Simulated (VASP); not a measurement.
# SrTiO3 (P1) in VASP: single point with PBE+U

Aim: the single point of SrTiO3 with PBE+U.

Program: VASP 6.6.1. These are calculated values, not measurements. Logs are shortened: lines on timing, memory, paths and dates and some standing lists are left out, and cuts for length are marked.

## (1) The cell of the first run

The typed cell holds 10 atoms: a = 5.585 Å, b = 5.585 Å, c = 5.585 Å, α = 120.24°, β = 120.24°, γ = 89.58°.

## (2) Single point, PBE+U

INCAR

```
SYSTEM = SrTiO3
PREC = Accurate ; ENCUT = 520
EDIFF = 1E-6 ; ISMEAR = 0
SIGMA = 0.05 ; LREAL = .FALSE.
LASPH = .TRUE. ; NELM = 150
ALGO = Normal ; ISIF = 2
LWAVE = .FALSE. ; LCHARG = .FALSE.
LMAXMIX = 4 ; LDAU = .TRUE.
LDAUTYPE = 2 ; LDAUL = -1 2 -1
LDAUU = 0 4 0 ; LDAUJ = 0 0 0
LDAUPRINT = 1 ; GGA = PE
NBANDS = 51 ; KPAR = 4
```

KPOINTS

```
Automatic mesh
0
G
  6 6 6
  0 0 0
```

POSCAR

```
SrTiO3
1.0
   -2.7819673353      2.7819673353      3.9634425073
    2.7819673353     -2.7819673353      3.9634425073
    2.7819673353      2.7819673353     -3.9634425073
Sr Ti O
2 2 6
Direct
    0.7484271319      0.2506891237      0.4992909434
    0.2503690227      0.7498755891      0.4995087974
   -0.0006634849      0.0002724327     -0.0008298474
    0.4992711215      0.5004383598     -0.0006063535
    0.2629035053      0.2599714656      0.0231303559
    0.7379047443      0.7397619086     -0.0220665280
    0.7256234470      0.2249790032      0.9483671478
    0.2140731816      0.2647582664      0.5004965600
    0.2752477166      0.7745770597      0.0522372826
    0.7868436141      0.7346767911      0.5004716418
```

Potentials or basis: VASP PAW PBE potentials, release 64 (Sr_sv, Ti_sv, O).

Run with:

```
$ cat potpaw_PBE.64/Sr_sv/POTCAR potpaw_PBE.64/Ti_sv/POTCAR potpaw_PBE.64/O/POTCAR > POTCAR
$ mpirun -np 4 vasp_std > vasp.out
```

OUTCAR:

```text
SYSTEM = SrTiO3
   PREC = Accurate
   ENCUT = 520
   EDIFF = 1E-6
   ISMEAR = 0
   LREAL = .FALSE.
   LASPH = .TRUE.
   NELM = 150
   ISIF = 2
   GGA = PE

 ion  position               nearest neighbor table
   1  0.748  0.251  0.499-   8 2.60   7 2.65   9 2.66   5 2.70  10 2.71   6 2.72   6 2.84   5 2.86
                            10 2.89   9 2.94   7 2.94   8 2.99   3 3.41   4 3.41   3 3.41   4 3.41
   2  0.250  0.750  0.500-  10 2.59   9 2.64   7 2.66   6 2.72   8 2.72   5 2.72   5 2.84   6 2.85
                             8 2.88   7 2.93   9 2.95  10 2.99   3 3.41   4 3.41   4 3.41   3 3.41
   3  0.999  0.000  0.999-   7 1.97  10 1.97   5 1.98   8 1.98   9 1.98   6 1.99   2 3.41   1 3.41
                             1 3.41   2 3.41   1 3.42   2 3.42   2 3.42   1 3.42
   4  0.499  0.500  0.999-   9 1.97   8 1.97   6 1.98  10 1.98   7 1.98   5 1.99   2 3.41   1 3.41
                             2 3.41   1 3.41   1 3.42   2 3.42   1 3.42   2 3.42
   5  0.263  0.260  0.023-   3 1.98   4 1.99   1 2.70   2 2.72   2 2.84   1 2.86
   6  0.738  0.740  0.978-   4 1.98   3 1.99   2 2.72   1 2.72   1 2.84   2 2.85
   7  0.726  0.225  0.948-   3 1.97   4 1.98   1 2.65   2 2.66   2 2.93   1 2.94
   8  0.214  0.265  0.500-   4 1.97   3 1.98   1 2.60   2 2.72   2 2.88   1 2.99
   9  0.275  0.775  0.052-   4 1.97   3 1.98   2 2.64   1 2.66   1 2.94   2 2.95
  10  0.787  0.735  0.500-   3 1.97   4 1.98   2 2.59   1 2.71   1 2.89   2 2.99

  LATTYP: Found a body centered tetragonal cell.
 ALAT       =     5.5639346706
 C/A-ratio  =     1.4246905264

  Lattice vectors:

 A1 = (  -2.7819673353,   2.7819673353,   3.9634425073)
 A2 = (   2.7819673353,  -2.7819673353,   3.9634425073)
 A3 = (   2.7819673353,   2.7819673353,  -3.9634425073)

Analysis of symmetry for initial positions (statically):
=====================================================================
 Subroutine PRICEL returns:
 Original cell was already a primitive cell.

 Routine SETGRP: Setting up the symmetry group for a
 body centered tetragonal supercell.

 Subroutine GETGRP returns: Found  1 space group operations
 (whereof  1 operations were pure point group operations)
 out of a pool of 16 trial point group operations.

The static configuration has the point symmetry C_1 .

Analysis of symmetry for dynamics (positions and initial velocities):
=====================================================================
 Subroutine PRICEL returns:
 Original cell was already a primitive cell.

 Routine SETGRP: Setting up the symmetry group for a
 body centered tetragonal supercell.

 Subroutine GETGRP returns: Found  1 space group operations
 (whereof  1 operations were pure point group operations)
 out of a pool of 16 trial point group operations.

The dynamic configuration has the point symmetry C_1 .

 Subroutine INISYM returns: Found  1 space group operations
 (whereof  1 operations are pure point group operations),
 and found     1 'primitive' translations

----------------------------------------------------------------------------------------

                                     Primitive cell

  volume of cell :     122.6978

  direct lattice vectors                    reciprocal lattice vectors
    -2.781967335  2.781967335  3.963442507     0.000000000  0.179728926  0.126152959
     2.781967335 -2.781967335  3.963442507     0.179728926  0.000000000  0.126152959
     2.781967335  2.781967335 -3.963442507     0.179728926  0.179728926  0.000000000

  length of vectors
     5.584582439  5.584582439  5.584582439     0.219583824  0.219583824  0.254175084

[... 151 lines left out ...]
spin component  2

  0.2427 -0.0030  0.0005 -0.0044  0.0248
 -0.0030  0.1019  0.0070  0.0003 -0.0005
  0.0005  0.0070  0.2441  0.0060  0.0001
 -0.0044  0.0003  0.0060  0.1017 -0.0006
  0.0248 -0.0005  0.0001 -0.0006  0.1066

 occupancies and eigenvectors

  o =  0.1013  v = -0.0684 -0.3249  0.0549 -0.9230  0.1867  0.0000  0.0000  0.0000  0.0000  0.0000      0.0000  0.0000  0.0000  0.0000  0.0000  0.0000  0.0000  0.0000  0.0000  0.0000
  o =  0.1013  v =  0.0000  0.0000  0.0000  0.0000  0.0000 -0.0684 -0.3249  0.0549 -0.9230  0.1867      0.0000  0.0000  0.0000  0.0000  0.0000  0.0000  0.0000  0.0000  0.0000  0.0000
  o =  0.1015  v = -0.0015  0.9442 -0.0332 -0.3209  0.0663  0.0000  0.0000  0.0000  0.0000  0.0000      0.0000  0.0000  0.0000  0.0000  0.0000  0.0000  0.0000  0.0000  0.0000  0.0000
  o =  0.1015  v =  0.0000  0.0000  0.0000  0.0000  0.0000 -0.0015  0.9442 -0.0332 -0.3209  0.0663      0.0000  0.0000  0.0000  0.0000  0.0000  0.0000  0.0000  0.0000  0.0000  0.0000
  o =  0.1023  v = -0.1636  0.0018 -0.0086  0.2062  0.9647  0.0000  0.0000  0.0000  0.0000  0.0000      0.0000  0.0000  0.0000  0.0000  0.0000  0.0000  0.0000  0.0000  0.0000  0.0000
  o =  0.1023  v =  0.0000  0.0000  0.0000  0.0000  0.0000 -0.1636  0.0018 -0.0086  0.2062  0.9647      0.0000  0.0000  0.0000  0.0000  0.0000  0.0000  0.0000  0.0000  0.0000  0.0000
  o =  0.2446  v =  0.0000  0.0000  0.0000  0.0000  0.0000  0.0652 -0.0506 -0.9956 -0.0439  0.0116      0.0000  0.0000  0.0000  0.0000  0.0000  0.0000  0.0000  0.0000  0.0000  0.0000
  o =  0.2446  v =  0.0652 -0.0506 -0.9956 -0.0439  0.0116  0.0000  0.0000  0.0000  0.0000  0.0000      0.0000  0.0000  0.0000  0.0000  0.0000  0.0000  0.0000  0.0000  0.0000  0.0000
  o =  0.2472  v =  0.0000  0.0000  0.0000  0.0000  0.0000 -0.9820  0.0175 -0.0685  0.0275 -0.1731      0.0000  0.0000  0.0000  0.0000  0.0000  0.0000  0.0000  0.0000  0.0000  0.0000
  o =  0.2472  v = -0.9820  0.0175 -0.0685  0.0275 -0.1731  0.0000  0.0000  0.0000  0.0000  0.0000      0.0000  0.0000  0.0000  0.0000  0.0000  0.0000  0.0000  0.0000  0.0000  0.0000

atom =   4  type =  2  l = 2

 onsite density matrix

spin component  1

  0.2427  0.0037  0.0005  0.0039 -0.0248
  0.0037  0.1018 -0.0073  0.0003 -0.0005
  0.0005 -0.0073  0.2441 -0.0056 -0.0001
  0.0039  0.0003 -0.0056  0.1018 -0.0006
 -0.0248 -0.0005 -0.0001 -0.0006  0.1066

spin component  2

  0.2427  0.0037  0.0005  0.0039 -0.0248
  0.0037  0.1018 -0.0073  0.0003 -0.0005
  0.0005 -0.0073  0.2441 -0.0056 -0.0001
  0.0039  0.0003 -0.0056  0.1018 -0.0006
 -0.0248 -0.0005 -0.0001 -0.0006  0.1066

 occupancies and eigenvectors

  o =  0.1013  v =  0.0642 -0.9309 -0.0599 -0.3053  0.1803  0.0000  0.0000  0.0000  0.0000  0.0000      0.0000  0.0000  0.0000  0.0000  0.0000  0.0000  0.0000  0.0000  0.0000  0.0000
  o =  0.1013  v =  0.0000  0.0000  0.0000  0.0000  0.0000  0.0642 -0.9309 -0.0599 -0.3053  0.1803      0.0000  0.0000  0.0000  0.0000  0.0000  0.0000  0.0000  0.0000  0.0000  0.0000
  o =  0.1015  v =  0.0158  0.3115 -0.0214 -0.9498 -0.0125  0.0000  0.0000  0.0000  0.0000  0.0000      0.0000  0.0000  0.0000  0.0000  0.0000  0.0000  0.0000  0.0000  0.0000  0.0000
  o =  0.1015  v =  0.0000  0.0000  0.0000  0.0000  0.0000  0.0158  0.3115 -0.0214 -0.9498 -0.0125      0.0000  0.0000  0.0000  0.0000  0.0000  0.0000  0.0000  0.0000  0.0000  0.0000
  o =  0.1023  v =  0.1646  0.1819  0.0117  0.0494  0.9681  0.0000  0.0000  0.0000  0.0000  0.0000      0.0000  0.0000  0.0000  0.0000  0.0000  0.0000  0.0000  0.0000  0.0000  0.0000
  o =  0.1023  v =  0.0000  0.0000  0.0000  0.0000  0.0000  0.1646  0.1819  0.0117  0.0494  0.9681      0.0000  0.0000  0.0000  0.0000  0.0000  0.0000  0.0000  0.0000  0.0000  0.0000
  o =  0.2447  v =  0.0000  0.0000  0.0000  0.0000  0.0000  0.0646  0.0529 -0.9956  0.0410 -0.0110      0.0000  0.0000  0.0000  0.0000  0.0000  0.0000  0.0000  0.0000  0.0000  0.0000
  o =  0.2447  v =  0.0646  0.0529 -0.9956  0.0410 -0.0110  0.0000  0.0000  0.0000  0.0000  0.0000      0.0000  0.0000  0.0000  0.0000  0.0000  0.0000  0.0000  0.0000  0.0000  0.0000
  o =  0.2473  v =  0.0000  0.0000  0.0000  0.0000  0.0000 -0.9820 -0.0218 -0.0678 -0.0243  0.1731      0.0000  0.0000  0.0000  0.0000  0.0000  0.0000  0.0000  0.0000  0.0000  0.0000
  o =  0.2473  v = -0.9820 -0.0218 -0.0678 -0.0243  0.1731  0.0000  0.0000  0.0000  0.0000  0.0000      0.0000  0.0000  0.0000  0.0000  0.0000  0.0000  0.0000  0.0000  0.0000  0.0000

 number of electron      80.0000027 magnetization

 Free energy of the ion-electron system (eV)
  ---------------------------------------------------
  ext. energy  EPLUGINS =         0.00000000
  ---------------------------------------------------
  free energy    TOTEN  =       -74.83226961 eV

  energy without entropy =      -74.83226961  energy(sigma->0) =      -74.83226961

 E-fermi :   4.2971     XC(G=0): -11.1228

 val. band max:        3.9196241496   @ k =   0.0000   0.0000  -0.1667
 cond. band min:       6.3444556820   @ k =   0.0000   0.0000   0.0000
 fundamental gap:      2.4248315324
 Fermi energy:         4.2971039569

 k-point     1 :       0.0000    0.0000    0.0000
  band No.  band energies     occupation
      1     -53.6751      2.00000
      2     -53.6716      2.00000
      3     -29.8951      2.00000
      4     -29.8938      2.00000
      5     -29.8925      2.00000
      6     -29.8498      2.00000
[... 1285 lines left out ...]
     50      10.9382      0.00000
     51      10.9895      0.00000

 [... further k-points ...]

------------------------ aborting loop because EDIFF is reached ----------------------------------------

  FORCE on cell =-STRESS in cart. coord.  units (eV):
  Direction    XX          YY          ZZ          XY          YZ          ZX
  --------------------------------------------------------------------------------------
  -------------------------------------------------------------------------------------
  Total        2.1150615      2.1435844      1.8301741     -0.0904097      0.1289813     -0.1631285
  in kB       27.6183023     27.9907514     23.8982653     -1.1805625      1.6842268     -2.1301181
  external PRESSURE =      26.5024397 kB  Pullay stress =       0.0000000 kB

 VOLUME and BASIS-vectors are now :
 -----------------------------------------------------------------------------
  energy-cutoff  :      520.00
  volume of cell :      122.70
      direct lattice vectors                 reciprocal lattice vectors
    -2.781967335  2.781967335  3.963442507     0.000000000  0.179728926  0.126152959
     2.781967335 -2.781967335  3.963442507     0.179728926  0.000000000  0.126152959
     2.781967335  2.781967335 -3.963442507     0.179728926  0.179728926  0.000000000

 POSITION                                       TOTAL-FORCE (eV/Angst)
 -----------------------------------------------------------------------------------
      0.00432      2.77370      1.98103         0.001728      0.001454     -0.004386
      2.77923      0.00001      1.98464        -0.002730      0.006968      0.005127
      0.00030      5.55902      0.00174        -0.000962      0.029988     -0.012920
      2.78353      2.77703      0.00125        -0.012289      0.034106     -0.006115
      0.05619      0.07250      1.98071        -0.003538     -0.005415      0.009327
      2.72575      2.71541      1.98066         0.002087      0.000484      0.011948
      1.24555      4.03110      0.00886         0.011323     -0.021822     -0.002144
      1.53337      1.25136     -0.08587        -0.004022     -0.025528     -0.002798
      1.53444     -1.24380      3.95388         0.025628     -0.012770     -0.000256
      1.24717      1.53742      4.04687        -0.017224     -0.007464      0.002217
 -----------------------------------------------------------------------------------
    total drift:                               -0.000009     -0.000053     -0.000063

  FREE ENERGIE OF THE ION-ELECTRON SYSTEM (eV)
  ---------------------------------------------------
  free  energy   TOTEN  =       -74.8322696116 eV

  energy  without entropy=      -74.8322696116  energy(sigma->0) =      -74.83226961
```

It took 7.1 min on 4 MPI ranks of Oxide Virtual Turin-like, shared host; peak memory 0.63 GiB.

Results:

| Item | Value |
| --- | --- |
| Free energy | -74.8323 eV |
| Pressure | 2.7 GPa |
| Largest force | 0.037 eV/Å |
| Band gap on the k mesh | 2.42 eV (least direct gap 2.43 eV) |

Forces on the atoms (eV/Å):
```
Sr   0.002  0.001 -0.004
Sr  -0.003  0.007  0.005
Ti  -0.001  0.030 -0.013
Ti  -0.012  0.034 -0.006
O   -0.004 -0.005  0.009
O    0.002  0.000  0.012
O    0.011 -0.022 -0.002
O   -0.004 -0.026 -0.003
O    0.026 -0.013  0.000
O   -0.017 -0.007  0.002
```

Levels at points of the mesh, in eV from the valence-band top:
```
           k point  band 37  band 38  band 39  band 40  band 41  band 42  band 43  band 44
(0.00, 0.00, 0.00)    -0.33    -0.15    -0.03    -0.01     2.42     2.43     2.46     4.06
(0.50, 0.00, 0.00)    -0.69    -0.66    -0.53    -0.52     3.74     3.74     3.76     3.77
(0.00, 0.50, 0.00)    -0.73    -0.71    -0.56    -0.56     3.74     3.75     3.78     3.78
(0.00, 0.50, 0.50)    -0.73    -0.70    -0.56    -0.55     3.74     3.75     3.77     3.78
(0.50, 0.00, 0.50)    -0.69    -0.66    -0.52    -0.52     3.73     3.74     3.76     3.77
(0.50, 0.50, 0.00)    -1.33    -0.72    -0.71    -0.04     2.57     3.94     4.04     4.08
(0.00, 0.00, 0.50)    -1.33    -0.73    -0.71    -0.03     2.57     3.93     4.01     4.12
(0.50, 0.50, 0.50)    -1.39    -0.66    -0.65    -0.06     2.60     3.98     4.00     4.04
```

Eigenvalues of the final occupation matrices:
```tsv
site	spin	trace	eigenvalues
site 3 d	1	0.80	0.10 0.10 0.10 0.24 0.25
site 3 d	2	0.80	0.10 0.10 0.10 0.24 0.25
site 4 d	1	0.80	0.10 0.10 0.10 0.24 0.25
site 4 d	2	0.80	0.10 0.10 0.10 0.24 0.25
```

A k mesh can miss the band edges.
